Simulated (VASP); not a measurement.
# CSO in VASP: a series of runs

Runs on CSO. Level: PBEsol. Tasks: single point.

Program: VASP 6.6.1. These are calculated values, not measurements. Logs are shortened: lines on timing, memory, paths and dates and some standing lists are left out, and cuts for length are marked.

## (1) The cell of the first run

The cell holds an amorphous packing of atoms, 36 atoms: a = 9.271 Å, b = 9.271 Å, c = 9.271 Å, α = 90.00°, β = 90.00°, γ = 90.00°.

## (2) Single point, PBEsol

Input file INCAR:

```
SYSTEM = CSO
PREC = Accurate
ENCUT = 520
EDIFF = 1E-7
ISMEAR = -1
SIGMA = 0.05
LREAL = Auto
LASPH = .True.
NELM = 80
ALGO = Normal
ISIF = 2
LWAVE = .False.
LCHARG = .False.
GGA = PS
NBANDS = 120
```

Input file KPOINTS:

```
regular mesh
0
Gamma
  1 1 1
  0 0 0
```

Input file POSCAR:

```
CSO
1.0
    9.2707840000      0.0000000000      0.0000000000
    0.0000000000      9.2707840000      0.0000000000
    0.0000000000      0.0000000000      9.2707840000
O C S
12 12 12
Direct
    0.0539652310      0.3591605629      0.2459662527
    0.8279558665     -0.0138931076      0.3409959719
    0.4307942025      0.1825196229      0.6647118518
    0.6128823625      0.8210093127      0.5901874103
    0.1614102971      1.0450680331      0.3913261273
    0.5728965317      0.6911821050      0.0696704831
    0.3908191583      0.5330617130      0.5582591505
    0.6210585858      0.4836807761      0.7542727778
    0.0843833704      0.2117080929      0.9068596572
    0.6147915861      0.4694748578      0.2819179047
   -0.0669306932      0.7526224319      0.1870391975
    0.7113529988      0.2482314333      0.4989437786
    0.0438689975      0.3829125994      0.3695480339
    0.8148825385      0.0488200351      0.2333783205
    0.4563152372      0.1719811399      0.7857587880
    0.7248685764      0.7673461058      0.6002836438
    0.1775577988      0.9730676499      0.4952763434
    0.5279380902      0.7744760314      0.1526515988
    0.3445879011      0.5472676313      0.6772458511
    0.7097457993      0.4654730387      0.8441680876
    0.0903914922      0.0944364576      0.9484742606
    0.5212719874      0.3842824943      0.2858873640
    0.0411076345      0.7168002188      0.2279742468
    0.7401962984      0.1822931049      0.6034009637
    0.0696920562      0.3820604600      0.5395120844
    0.7868266589      0.1157183686      0.0832399935
    0.4729049884      0.1674615653      0.9464355981
    0.8840568392      0.7058949923      0.6122998875
    0.1922059666      0.8659893273      0.6292779553
    0.4446333773      0.8788684970      0.2505936930
    0.2795448583      0.5580218458      0.8318498198
    0.8363046750      0.4612662748      0.9549246320
    0.1055466291     -0.0667688946      0.9886758229
    0.4105154429      0.2665362498      0.2785956398
    0.1879236966      0.6642372425      0.2854666876
    0.7813902255      0.0817514463      0.7306501802
```

Potentials or basis: VASP PAW PBE potentials, release 64 (O, C, S).

Command:

```console
cat potpaw_PBE.64/O/POTCAR potpaw_PBE.64/C/POTCAR potpaw_PBE.64/S/POTCAR > POTCAR
mpirun -np 1 vasp_gam > vasp.out
```

OUTCAR:

```text
SYSTEM = CSO
   PREC = Accurate
   ENCUT = 520
   EDIFF = 1E-7
   ISMEAR = -1
   LREAL = Auto
   LASPH = .True.
   NELM = 80
   ISIF = 2
   GGA = PS

 ion  position               nearest neighbor table
   1  0.054  0.359  0.246-  13 1.17
   2  0.828  0.986  0.341-  14 1.16
   3  0.431  0.183  0.665-  15 1.15
   4  0.613  0.821  0.590-  16 1.16
   5  0.161  0.045  0.391-  17 1.18
   6  0.573  0.691  0.070-  18 1.17
   7  0.391  0.533  0.558-  19 1.19
   8  0.621  0.484  0.754-  20 1.18
   9  0.084  0.212  0.907-  21 1.15
  10  0.615  0.469  0.282-  22 1.17
  11  0.933  0.753  0.187-  23 1.12
  12  0.711  0.248  0.499-  24 1.18
  13  0.044  0.383  0.370-   1 1.17  25 1.59
  14  0.815  0.049  0.233-   2 1.16  26 1.55
  15  0.456  0.172  0.786-   3 1.15  27 1.50
  16  0.725  0.767  0.600-   4 1.16  28 1.59
  17  0.178  0.973  0.495-   5 1.18  29 1.60
  18  0.528  0.774  0.153-   6 1.17  30 1.54
  19  0.345  0.547  0.677-   7 1.19  31 1.56
  20  0.710  0.465  0.844-   8 1.18  32 1.56
  21  0.090  0.094  0.948-   9 1.15  33 1.55
  22  0.521  0.384  0.286-  10 1.17  34 1.50
  23  0.041  0.717  0.228-  11 1.12  35 1.54
  24  0.740  0.182  0.603-  12 1.18  36 1.55
  25  0.070  0.382  0.540-  13 1.59
  26  0.787  0.116  0.083-  14 1.55
  27  0.473  0.167  0.946-  15 1.50
  28  0.884  0.706  0.612-  16 1.59
  29  0.192  0.866  0.629-  17 1.60
  30  0.445  0.879  0.251-  18 1.54
  31  0.280  0.558  0.832-  19 1.56
  32  0.836  0.461  0.955-  20 1.56
  33  0.106  0.933  0.989-  21 1.55
  34  0.411  0.267  0.279-  22 1.50
  35  0.188  0.664  0.285-  23 1.54
  36  0.781  0.082  0.731-  24 1.55

  LATTYP: Found a simple cubic cell.
 ALAT       =     9.2707840000

  Lattice vectors:

 A1 = (   9.2707840000,   0.0000000000,   0.0000000000)
 A2 = (   0.0000000000,   9.2707840000,   0.0000000000)
 A3 = (   0.0000000000,   0.0000000000,   9.2707840000)

Analysis of symmetry for initial positions (statically):
=====================================================================
 Subroutine PRICEL returns:
 Original cell was already a primitive cell.

 Routine SETGRP: Setting up the symmetry group for a
 simple cubic supercell.

 Subroutine GETGRP returns: Found  1 space group operations
 (whereof  1 operations were pure point group operations)
 out of a pool of 48 trial point group operations.

The static configuration has the point symmetry C_1 .

Analysis of symmetry for dynamics (positions and initial velocities):
=====================================================================
 Subroutine PRICEL returns:
 Original cell was already a primitive cell.

 Routine SETGRP: Setting up the symmetry group for a
 simple cubic supercell.

 Subroutine GETGRP returns: Found  1 space group operations
 (whereof  1 operations were pure point group operations)
 out of a pool of 48 trial point group operations.

The dynamic configuration has the point symmetry C_1 .

 Subroutine INISYM returns: Found  1 space group operations
 (whereof  1 operations are pure point group operations),
 and found     1 'primitive' translations

----------------------------------------------------------------------------------------

                                     Primitive cell

  volume of cell :     796.8001

  direct lattice vectors                    reciprocal lattice vectors
     9.270784000  0.000000000  0.000000000     0.107865743  0.000000000  0.000000000
     0.000000000  9.270784000  0.000000000     0.000000000  0.107865743  0.000000000
     0.000000000  0.000000000  9.270784000     0.000000000  0.000000000  0.107865743

  length of vectors
     9.270784000  9.270784000  9.270784000     0.107865743  0.107865743  0.107865743

  position of ions in fractional coordinates (direct lattice)
     0.053965231  0.359160563  0.245966253
     0.827955866  0.986106892  0.340995972
     0.430794203  0.182519623  0.664711852
     0.612882363  0.821009313  0.590187410
     0.161410297  0.045068033  0.391326127
     0.572896532  0.691182105  0.069670483
[... 28 lines left out ...]
     0.187923697  0.664237243  0.285466688
     0.781390225  0.081751446  0.730650180

  ion indices of the primitive-cell ions
   primitive index   ion index
                 1           1
                 2           2
                 3           3
                 4           4
                 5           5
                 6           6
[... 28 lines left out ...]
                35          35
                36          36

----------------------------------------------------------------------------------------

 KPOINTS: regular mesh

Automatic generation of k-mesh.
 Grid dimensions read from file:
 generate k-points for:    1    1    1

 Generating k-lattice:

  Cartesian coordinates                     Fractional coordinates (reciprocal lattice)
     0.107865743  0.000000000  0.000000000     1.000000000  0.000000000  0.000000000
     0.000000000  0.107865743  0.000000000     0.000000000  1.000000000  0.000000000
     0.000000000  0.000000000  0.107865743     0.000000000  0.000000000  1.000000000

  Length of vectors
     0.107865743  0.107865743  0.107865743

  Shift w.r.t. Gamma in fractional coordinates (k-lattice)
     0.000000000  0.000000000  0.000000000

 Subroutine IBZKPT returns following result:
 ===========================================

 Found      1 irreducible k-points:

 Following reciprocal coordinates:
            Coordinates               Weight
  0.000000  0.000000  0.000000      1.000000
   k-points           NKPTS =      1   k-points in BZ     NKDIM =      1   number of bands    NBANDS=    120
   number of dos      NEDOS =    301   number of ions     NIONS =     36
   total plane-waves  NPLWV = 343000
   dimension x,y,z NGX =    70 NGY =   70 NGZ =   70
   dimension x,y,z NGXF=   140 NGYF=  140 NGZF=  140
   ions per type =              12  12  12
   NGX,Y,Z   is equivalent  to a cutoff of  12.55, 12.55, 12.55 a.u.
   NGXF,Y,Z  is equivalent  to a cutoff of  25.11, 25.11, 25.11 a.u.
 SYSTEM =  CSO
   PREC   = accura    normal or accurate (medium, high low for compatibility)
   ISTART =      0    job   : 0-new  1-cont  2-samecut
   ICHARG =      2    charge: 1-file 2-atom 10-const
   ISPIN  =      1    spin polarized calculation?
   LNONCOLLINEAR =      F non collinear calculations
   LSORBIT =      F    spin-orbit coupling
   LASPH  =      T    aspherical Exc in radial PAW
   ENCUT  =  520.0 eV  38.22 Ry    6.18 a.u.  17.24 17.24 17.24*2*pi/ulx,y,z
   NELM   =     80;   NELMIN=  2; NELMDL= -5     # of ELM steps
   EDIFF  = 0.1E-06   stopping-criterion for ELM
   LREAL  =      T    real-space projection
   EDIFFG = 0.1E-05   stopping-criterion for IOM
   NSW    =      0    number of steps for IOM
   IBRION =     -1    ionic relax: 0-MD 1-quasi-New 2-CG
   NFREE  =      0    steps in history (QN), initial steepest desc. (CG)
   ISIF   =      2    stress and relaxation
   ISYM   =      2    0-nonsym 1-usesym 2-fastsym
   POTIM  = 0.5000    time-step for ionic-motion
   TEBEG  =    0.0;   TEEND  =   0.0 temperature during run
   PSTRESS=    0.0 pullay stress
   NELECT =     192.0000    total number of electrons
   NUPDOWN=      -1.0000    fix difference up-down
   EMIN   =  10.00;   EMAX   =-10.00  energy-range for DOS
   EFERMI =   0.00;   METHOD = LEGACY
   ISMEAR =    -1;   SIGMA  =   0.05  broadening in eV -4-tet -1-fermi 0-gaus
   EFERMI_NEDOS =   21; number of points for ismear=-14 and -15
   IALGO  =     38    algorithm
   IMIX   =      4    mixing-type and parameters
     AMIX     =   0.40;   BMIX     =  1.00
     AMIX_MAG =   1.60;   BMIX_MAG =  1.00
  volume/ion in A,a.u.               =      22.13       149.36
  Fermi-wavevector in a.u.,A,eV,Ry     =   1.018729  1.925119 14.120253  1.037809
  Thomas-Fermi vector in A             =   2.152203
   LORBIT       =      0    0 simple, 1 ext, 2 COOP (PROOUT), +10 PAW based schemes
   GGA     = PS    functional components
   LHFCALC =     F    Hartree Fock is set to
   AEXX    =    0.0000 exact exchange contribution
   IVDW    =     0    specifies the selected vdW correction
   LEPSILON=     F    determine dielectric tensor
   LRPA    =     F    only Hartree local field effects (RPA)
 non-spin polarized calculation
  energy-cutoff  :      520.00
  volume of cell :      796.80
 maximum number of plane-waves:     10780
 NGX is ok and might be reduce to    70
   NGX = 35   NGY = 35   NGZ = 35

 number of electron     192.0000002 magnetization

 Free energy of the ion-electron system (eV)
  ---------------------------------------------------
  ext. energy  EPLUGINS =         0.00000000
  ---------------------------------------------------
  free energy    TOTEN  =      -245.01897144 eV

  energy without entropy =     -245.01897144  energy(sigma->0) =     -245.01897144

 E-fermi :  -0.2695     XC(G=0):  -7.3257

 val. band max:       -1.5466124709   @ k =   0.0000   0.0000   0.0000
 cond. band min:       2.5130222004   @ k =   0.0000   0.0000   0.0000
 fundamental gap:      4.0596346714
 Fermi energy:        -0.2694960207

 k-point     1 :       0.0000    0.0000    0.0000
  band No.  band energies     occupation
      1     -24.1138      2.00000
      2     -23.5294      2.00000
      3     -23.4099      2.00000
      4     -23.3540      2.00000
      5     -23.3242      2.00000
      6     -23.2838      2.00000
[... 100 lines left out ...]
    107       3.1716      0.00000
    108       3.2308      0.00000
 [bands above 108 left out]

------------------------ aborting loop because EDIFF is reached ----------------------------------------

  FORCE on cell =-STRESS in cart. coord.  units (eV):
  Direction    XX          YY          ZZ          XY          YZ          ZX
  --------------------------------------------------------------------------------------
  -------------------------------------------------------------------------------------
  Total       14.1433701     10.9500475      9.5649329      0.3535196     -0.6467862      2.5540633
  in kB       28.4389857     22.0179660     19.2328269      0.7108447     -1.3005348      5.1356197
  external PRESSURE =      23.2299262 kB  Pullay stress =       0.0000000 kB

 VOLUME and BASIS-vectors are now :
 -----------------------------------------------------------------------------
  energy-cutoff  :      520.00
  volume of cell :      796.80
      direct lattice vectors                 reciprocal lattice vectors
     9.270784000  0.000000000  0.000000000     0.107865743  0.000000000  0.000000000
     0.000000000  9.270784000  0.000000000     0.000000000  0.107865743  0.000000000
     0.000000000  0.000000000  9.270784000     0.000000000  0.000000000  0.107865743

 POSITION                                       TOTAL-FORCE (eV/Angst)
 -----------------------------------------------------------------------------------
      0.50030      3.32970      2.28030        -0.791902      0.336248     -0.541305
      7.67580      9.14198      3.16130         0.335867     -0.306255      1.388452
      3.99380      1.69210      6.16240        -0.305132      0.077599     -2.779999
      5.68190      7.61140      5.47150        -1.735453      0.518585     -0.139015
      1.49640      0.41782      3.62790         0.203277     -0.285000      0.719930
      5.31120      6.40780      0.64590         0.680498     -0.378805     -0.444466
[... 28 lines left out ...]
      1.74220      6.15800      2.64650         0.782545     -0.175848      0.289032
      7.24410      0.75790      6.77370         0.248875      0.084848      0.290988
 -----------------------------------------------------------------------------------
    total drift:                                0.017660     -0.011489     -0.003020

  FREE ENERGIE OF THE ION-ELECTRON SYSTEM (eV)
  ---------------------------------------------------
  free  energy   TOTEN  =      -245.0189714379 eV

  energy  without entropy=     -245.0189714379  energy(sigma->0) =     -245.01897144
```

It took 3.1 min on 1 thread of Intel Xeon Platinum 8375C at 2.90GHz (Ice Lake), shared host; peak memory 0.67 GiB.

Results:

* Free energy: -245.0190 eV
* Pressure: 2.3 GPa
* Largest force: 6.200 eV/Å
* Band gap on the k mesh: 4.06 eV

Forces in eV/Å, atoms in the order of the input:
```
O   -0.792  0.336 -0.541
O    0.336 -0.306  1.388
O   -0.305  0.078 -2.780
O   -1.735  0.519 -0.139
O    0.203 -0.285  0.720
O    0.680 -0.379 -0.444
O   -0.609  0.417  1.642
O    0.330 -0.514  0.605
O   -0.150  1.935 -0.409
O   -0.013  0.373  0.299
O   -5.567  1.718 -2.121
O    0.070  0.102  0.469
C    1.378 -1.042  1.826
C   -0.424 -0.152 -0.800
C   -0.549  0.154 -0.561
C    2.747 -0.946  0.126
C   -0.119 -0.941  0.602
C   -0.430 -0.300 -0.546
C    0.509 -0.407 -1.628
C    0.256  0.791 -0.339
C    0.418 -1.457 -0.019
C    2.365  1.768 -0.310
C    4.495 -1.806  1.913
C    0.014 -0.125 -0.903
S   -0.802  0.314 -1.233
S   -0.079  0.547 -0.195
S    0.466 -0.230  3.264
S   -1.274  0.241 -0.076
S    0.082  1.384 -1.320
S    0.042  0.957  0.810
S    0.021  0.057 -0.048
S   -0.402 -0.263 -0.178
S    0.176 -0.351  0.190
S   -2.371 -2.095  0.155
S    0.783 -0.176  0.289
S    0.249  0.085  0.291
```

Stress tensor (GPa, compression positive):
```
 2.84  0.07  0.51
 0.07  2.20 -0.13
 0.51 -0.13  1.92
```

Caveat: the k points lie up to 0.68 Å⁻¹ apart; the PAW data sets were made with another functional, which shifts forces and pressure a little.

[end of part 1 of 2]
